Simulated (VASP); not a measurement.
# InSb (F-43m) in VASP: a series of runs

InSb is run at these levels: PBEsol, LDA, r2SCAN, PBE, HSE06, PBE0; tasks: relaxation of cell and atoms, single point.

Everything below comes from runs of VASP 6.6.1. Logs are shortened: lines on timing, memory, paths and dates and some standing lists are left out, and cuts for length are marked.

### Step 1. The cell of the first run

The structure is cubic, space group F-43m (No. 216). Conventional cell: a = 6.638 Å, b = 6.638 Å, c = 6.638 Å, α = 90.00°, β = 90.00°, γ = 90.00°. Within 3.8 Å of In (site symmetry -43m) lie 4 Sb at 2.87 Å. Within 3.8 Å of Sb (site symmetry -43m) lie 4 In at 2.87 Å.

### Step 2. Relaxation of cell and atoms, PBEsol

INCAR

```
SYSTEM = InSb
PREC     = Accurate       ! precision mode
ENCUT    = 600            ! plane-wave cutoff, eV
EDIFF    = 1E-7           ! SCF threshold, eV
ISMEAR   = -1             ! smearing method
SIGMA    = 0.02           ! smearing width, eV
LREAL    = .False.        ! projectors in reciprocal space
LASPH    = .True.         ! aspherical terms in the spheres
NELM     = 100            ! most SCF steps
ALGO     = Normal         ! electronic algorithm
ISIF     = 3              ! what is computed and relaxed
LWAVE    = .False.        ! write WAVECAR
LCHARG   = .False.        ! write CHGCAR
GGA      = PS             ! functional
IBRION   = 2              ! ionic algorithm
NSW      = 80             ! ionic steps
EDIFFG   = -0.005         ! ionic threshold
```

KPOINTS

```
Automatic mesh
0
Gamma
  6 6 6
  0 0 0
```

POSCAR

```
InSb
1.0
    0.0000000000      3.3187602246      3.3187602246
    3.3187602246      0.0000000000      3.3187602246
    3.3187602246      3.3187602246      0.0000000000
In Sb
1 1
Direct
    0.0000000000      0.0000000000      0.0000000000
    0.2500000000      0.2500000000      0.2500000000
```

Potentials or basis: VASP PAW PBE potentials, release 64 (In_d, Sb).

Started as:

```console
cat potpaw_PBE.64/In_d/POTCAR potpaw_PBE.64/Sb/POTCAR > POTCAR
mpirun -np 1 vasp_std > vasp.out
```

OUTCAR:

```text
SYSTEM = InSb
   PREC = Accurate
   ENCUT = 600
   EDIFF = 1E-7
   ISMEAR = -1
   LREAL = .False.
   LASPH = .True.
   NELM = 100
   ISIF = 3
   GGA = PS
   IBRION = 2
   NSW = 80
   EDIFFG = -0.005

 ion  position               nearest neighbor table
   1  0.000  0.000  0.000-   2 2.87   2 2.87   2 2.87   2 2.87
   2  0.250  0.250  0.250-   1 2.87   1 2.87   1 2.87   1 2.87

  LATTYP: Found a face centered cubic cell.
 ALAT       =     6.6375204492

  Lattice vectors:

 A1 = (   0.0000000000,   3.3187602246,   3.3187602246)
 A2 = (   3.3187602246,   0.0000000000,   3.3187602246)
 A3 = (   3.3187602246,   3.3187602246,   0.0000000000)

Analysis of symmetry for initial positions (statically):
=====================================================================
 Subroutine PRICEL returns:
 Original cell was already a primitive cell.

 Routine SETGRP: Setting up the symmetry group for a
 face centered cubic supercell.

 Subroutine GETGRP returns: Found 24 space group operations
 (whereof 24 operations were pure point group operations)
 out of a pool of 48 trial point group operations.

The static configuration has the point symmetry T_d .

Analysis of symmetry for dynamics (positions and initial velocities):
=====================================================================
 Subroutine PRICEL returns:
 Original cell was already a primitive cell.

 Routine SETGRP: Setting up the symmetry group for a
 face centered cubic supercell.

 Subroutine GETGRP returns: Found 24 space group operations
 (whereof 24 operations were pure point group operations)
 out of a pool of 48 trial point group operations.

The dynamic configuration has the point symmetry T_d .

 Subroutine INISYM returns: Found 24 space group operations
 (whereof 24 operations are pure point group operations),
 and found     1 'primitive' translations

----------------------------------------------------------------------------------------

                                     Primitive cell

  volume of cell :      73.1068

  direct lattice vectors                    reciprocal lattice vectors
     0.000000000  3.318760225  3.318760225    -0.150658670  0.150658670  0.150658670
     3.318760225  0.000000000  3.318760225     0.150658670 -0.150658670  0.150658670
     3.318760225  3.318760225  0.000000000     0.150658670  0.150658670 -0.150658670

  length of vectors
     4.693435720  4.693435720  4.693435720     0.260948470  0.260948470  0.260948470

  position of ions in fractional coordinates (direct lattice)
     0.000000000  0.000000000  0.000000000
     0.250000000  0.250000000  0.250000000

  ion indices of the primitive-cell ions
   primitive index   ion index
                 1           1
                 2           2

----------------------------------------------------------------------------------------

 KPOINTS: Automatic mesh

Automatic generation of k-mesh.
 Grid dimensions read from file:
 generate k-points for:    6    6    6

 Generating k-lattice:

  Cartesian coordinates                     Fractional coordinates (reciprocal lattice)
    -0.025109778  0.025109778  0.025109778     0.166666667  0.000000000  0.000000000
     0.025109778 -0.025109778  0.025109778     0.000000000  0.166666667  0.000000000
     0.025109778  0.025109778 -0.025109778     0.000000000  0.000000000  0.166666667

  Length of vectors
     0.043491412  0.043491412  0.043491412

  Shift w.r.t. Gamma in fractional coordinates (k-lattice)
     0.000000000  0.000000000  0.000000000

 Subroutine IBZKPT returns following result:
 ===========================================

 Found     16 irreducible k-points:

 Following reciprocal coordinates:
            Coordinates               Weight
  0.000000  0.000000  0.000000      1.000000
  0.166667  0.000000  0.000000      8.000000
  0.333333  0.000000  0.000000      8.000000
  0.500000  0.000000  0.000000      4.000000
  0.166667  0.166667  0.000000      6.000000
  0.333333  0.166667  0.000000     24.000000
[... 8 lines left out ...]
 -0.333333  0.333333  0.166667     24.000000
 -0.333333  0.500000  0.166667     12.000000
   k-points           NKPTS =     16   k-points in BZ     NKDIM =     16   number of bands    NBANDS=     13
   number of dos      NEDOS =    301   number of ions     NIONS =      2
   total plane-waves  NPLWV =  64000
   dimension x,y,z NGX =    40 NGY =   40 NGZ =   40
   dimension x,y,z NGXF=    80 NGYF=   80 NGZF=   80
   ions per type =               1   1
   NGX,Y,Z   is equivalent  to a cutoff of  14.17, 14.17, 14.17 a.u.
   NGXF,Y,Z  is equivalent  to a cutoff of  28.34, 28.34, 28.34 a.u.
 SYSTEM =  InSb
   PREC   = accura    normal or accurate (medium, high low for compatibility)
   ISTART =      0    job   : 0-new  1-cont  2-samecut
   ICHARG =      2    charge: 1-file 2-atom 10-const
   ISPIN  =      1    spin polarized calculation?
   LNONCOLLINEAR =      F non collinear calculations
   LSORBIT =      F    spin-orbit coupling
   LASPH  =      T    aspherical Exc in radial PAW
   ENCUT  =  600.0 eV  44.10 Ry    6.64 a.u.   9.37  9.37  9.37*2*pi/ulx,y,z
   NELM   =    100;   NELMIN=  2; NELMDL= -5     # of ELM steps
   EDIFF  = 0.1E-06   stopping-criterion for ELM
   LREAL  =      F    real-space projection
   EDIFFG = -.5E-02   stopping-criterion for IOM
   NSW    =     80    number of steps for IOM
   IBRION =      2    ionic relax: 0-MD 1-quasi-New 2-CG
   NFREE  =      1    steps in history (QN), initial steepest desc. (CG)
   ISIF   =      3    stress and relaxation
   ISYM   =      2    0-nonsym 1-usesym 2-fastsym
   POTIM  = 0.5000    time-step for ionic-motion
   TEBEG  =    0.0;   TEEND  =   0.0 temperature during run
   PSTRESS=    0.0 pullay stress
   NELECT =      18.0000    total number of electrons
   NUPDOWN=      -1.0000    fix difference up-down
   EMIN   =  10.00;   EMAX   =-10.00  energy-range for DOS
   EFERMI =   0.00;   METHOD = LEGACY
   ISMEAR =    -1;   SIGMA  =   0.02  broadening in eV -4-tet -1-fermi 0-gaus
   EFERMI_NEDOS =   21; number of points for ismear=-14 and -15
   IALGO  =     38    algorithm
   IMIX   =      4    mixing-type and parameters
     AMIX     =   0.40;   BMIX     =  1.00
     AMIX_MAG =   1.60;   BMIX_MAG =  1.00
  volume/ion in A,a.u.               =      36.55       246.67
  Fermi-wavevector in a.u.,A,eV,Ry     =   1.026077  1.939004 14.324666  1.052833
  Thomas-Fermi vector in A             =   2.159950
   LORBIT       =      0    0 simple, 1 ext, 2 COOP (PROOUT), +10 PAW based schemes
   GGA     = PS    functional components
   LHFCALC =     F    Hartree Fock is set to
   AEXX    =    0.0000 exact exchange contribution
   IVDW    =     0    specifies the selected vdW correction
   LEPSILON=     F    determine dielectric tensor
   LRPA    =     F    only Hartree local field effects (RPA)
 conjugate gradient relaxation of ions
 non-spin polarized calculation
  energy-cutoff  :      600.00
  volume of cell :       73.11
 maximum number of plane-waves:      2457
 NGX is ok and might be reduce to    40

--------------------------------------- Ionic step        1  -------------------------------------------

 number of electron      18.0000000 magnetization

 Free energy of the ion-electron system (eV)
  ---------------------------------------------------
  ext. energy  EPLUGINS =         0.00000000
  ---------------------------------------------------
  free energy    TOTEN  =        -7.65447727 eV

  energy without entropy =       -7.65412364  energy(sigma->0) =       -7.65430045

 E-fermi :   4.2498     XC(G=0):  -8.5586

 val. band max:        4.2359292407   @ k =   0.0000   0.0000   0.0000
 cond. band min:       4.5848425995   @ k =   0.5000   0.0000   0.0000
 fundamental gap:      0.3489133588
 Fermi energy:         4.2497922150

 k-point     1 :       0.0000    0.0000    0.0000
  band No.  band energies     occupation
      1     -10.1727      2.00000
      2     -10.1727      2.00000
      3     -10.1727      2.00000
      4     -10.1052      2.00000
      5     -10.1052      2.00000
      6      -6.0744      2.00000
      7       3.5694      2.00000
      8       4.2359      1.33334
      9       4.2359      1.33334
     10       4.2359      1.33333
     11       7.1663      0.00000
     12       7.1663      0.00000
     13       7.1663      0.00000

 k-point     2 :       0.1667    0.0000    0.0000
  band No.  band energies     occupation
      1     -10.1818      2.00000
      2     -10.1686      2.00000
      3     -10.1686      2.00000
      4     -10.1054      2.00000
      5     -10.1054      2.00000
      6      -5.8508      2.00000
      7       1.7280      2.00000
      8       3.9374      2.00000
      9       3.9374      2.00000
     10       4.9805      0.00000
     11       7.5823      0.00000
[... 282 lines left out ...]
 POSITION                                       TOTAL-FORCE (eV/Angst)
 -----------------------------------------------------------------------------------
     -0.00000      3.24770      3.24770        -0.000000     -0.000000      0.000000
      1.62385      1.62385      1.62385         0.000000      0.000000     -0.000000
 -----------------------------------------------------------------------------------
    total drift:                               -0.000000     -0.000000     -0.000000

  FREE ENERGIE OF THE ION-ELECTRON SYSTEM (eV)
  ---------------------------------------------------
  free  energy   TOTEN  =        -7.6762281396 eV

  energy  without entropy=       -7.6758745189  energy(sigma->0) =       -7.67605133

--------------------------------------- Ionic step        3  -------------------------------------------

 number of electron      17.9999999 magnetization

 Free energy of the ion-electron system (eV)
  ---------------------------------------------------
  ext. energy  EPLUGINS =         0.00000000
  ---------------------------------------------------
  free energy    TOTEN  =        -7.67792668 eV

  energy without entropy =       -7.67757306  energy(sigma->0) =       -7.67774987

 E-fermi :   4.7650     XC(G=0):  -8.7756

 val. band max:        4.7511427515   @ k =   0.0000   0.0000   0.0000
 cond. band min:       5.1835355612   @ k =   0.5000   0.0000   0.0000
 fundamental gap:      0.4323928097
 Fermi energy:         4.7650056820

 k-point     1 :       0.0000    0.0000    0.0000
  band No.  band energies     occupation
      1      -9.7528      2.00000
      2      -9.7528      2.00000
      3      -9.7528      2.00000
      4      -9.6724      2.00000
      5      -9.6724      2.00000
      6      -5.8664      2.00000
      7       4.3693      2.00000
      8       4.7511      1.33333
      9       4.7511      1.33333
     10       4.7511      1.33333
     11       7.6794      0.00000
     12       7.6794      0.00000
     13       7.6794      0.00000

 k-point     2 :       0.1667    0.0000    0.0000
  band No.  band energies     occupation
      1      -9.7643      2.00000
      2      -9.7477      2.00000
      3      -9.7477      2.00000
      4      -9.6726      2.00000
      5      -9.6726      2.00000
      6      -5.6240      2.00000
      7       2.2548      2.00000
      8       4.4243      2.00000
      9       4.4243      2.00000
     10       5.6258      0.00000
     11       8.1241      0.00000
[... 246 lines left out ...]
 POSITION                                       TOTAL-FORCE (eV/Angst)
 -----------------------------------------------------------------------------------
      0.00000      0.00000      0.00000        -0.000000     -0.000000     -0.000000
      1.63111      1.63111      1.63111         0.000000      0.000000      0.000000
 -----------------------------------------------------------------------------------
    total drift:                               -0.000000     -0.000000     -0.000000

  FREE ENERGIE OF THE ION-ELECTRON SYSTEM (eV)
  ---------------------------------------------------
  free  energy   TOTEN  =        -7.6779266765 eV

  energy  without entropy=       -7.6775730555  energy(sigma->0) =       -7.67774987

 reached required accuracy - stopping structural energy minimisation
```

It took 31 s on 1 thread of Intel Xeon 6975P-C (Granite Rapids), shared host; peak memory 0.24 GiB.

What came out:

| Item | Value |
| --- | --- |
| Free energy | -7.6779 eV |
| Relaxed volume | 34.72 Å³/atom |
| Relaxed cell | a = 4.613 Å, b = 4.613 Å, c = 4.613 Å, α = 60.00°, β = 60.00°, γ = 60.00° |
| Space group after relaxing (to 0.1 Å) | F-43m (No. 216) |
| Energy gained by relaxing | 11.7 meV/atom |
| Ionic steps | 3 |
| Pressure after relaxing | 0.0 GPa |
| Band gap on the k mesh | zero (filled and empty bands touch) |

The path:
```csv
step,energy change (eV),largest force (eV/Å),pressure (GPa),volume (Å³)
1,0.0000,0.0000,-1.95,73.11
2,-0.0218,0.0000,0.60,68.51
3,-0.0234,0.0000,0.00,69.43
```

Final structure:
```xyz
2
Lattice="0.0000 3.2622 3.2622 3.2622 0.0000 3.2622 3.2622 3.2622 0.0000" Properties=species:S:1:pos:R:3 pbc="T T T"
In    0.0000    0.0000    0.0000
Sb    1.6311    1.6311    1.6311
```

Levels at points of the mesh, in eV from the Fermi level:
```csv
k point,band 7,band 8,band 9,band 10,band 11,band 12
"(0.00, 0.00, 0.00)",-0.40,-0.01,-0.01,-0.01,2.91,2.91
"(0.50, 0.00, 0.00)",-5.58,-1.00,-1.00,0.42,3.75,3.75
"(0.50, 0.50, 0.00)",-5.88,-2.23,-2.23,1.26,1.28,7.98
```

Caveat: semilocal functionals underestimate gaps, and a narrow one can read as zero; the PAW data sets were made with another functional, which shifts forces and pressure a little; spin-orbit coupling is left out, which moves the levels of the heavy elements.

(Part 1 of 3 ends here.)

The gap in the log of VASP goes by the Fermi energy; the results here count the filled bands.